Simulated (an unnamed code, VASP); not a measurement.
One calculation of AlHgSe2, two programs

```
Al Hg Se
1.0
     3.77768    0.00000    0.00000
    -1.88884    3.27157    0.00000
     0.00000    0.00000    7.45509
Al Hg Se
1 1 2
Cartesian
  0.0000 0.0000 3.7275
  0.0000 0.0000 0.0000
  0.0000 2.1810 5.1365
  1.8888 1.0905 2.3186
```

Alike in both runs: task single point; functional PBE; k mesh 15 × 15 × 6; occupations gaussian, width 0.1 eV; no spin polarisation.

|  | VASP | unnamed code |
| --- | --- | --- |
| version | VASP 6.6.1 | unnamed code |
| potentials or method | VASP PAW PBE potentials, release 64 (Al, Hg, Se) | scalar-relativistic, plane waves, PAW |
| plane-wave cutoff (eV) | 520 | 420 |
| valence electrons in the cell | 27 | 55 |

|  | VASP | unnamed code | unnamed code less VASP |
| --- | --- | --- | --- |
| gap on the k mesh at the Fermi level (eV) | none | none | - |
| pressure (GPa) | 0.1 | 0.0 | -0.07 |
| traceless stress, the component that is largest in VASP (GPa) | 0.07 | 0.04 | -0.031 |
| rms of the force components (eV/Å) | 0.006 | 0.004 | -0.0023 |

Atom by atom the forces differ by 0.002 eV/Å (rms over components). A gap of «none» marks a metal or a gap that the smearing closes. VASP's potentials hold 27 valence electrons a cell and the unnamed code's 55, so a difference there can come from the potentials and not from the codes.

Neither program's run includes spin-orbit coupling.

How long it took:

- unnamed code: 88 s of wall time on 1 thread of an Arm Neoverse V1, started by `dft run input.yaml --threads 1 --pin off --max-ram 2048MiB --backend cpu --events-out ev --progress --plain --runs-dir out`.

Each run was timed once on a host shared with other jobs, which can slow it. A time includes anything else that the run computed. The unnamed code was a development build. These times show the scale of the cost.
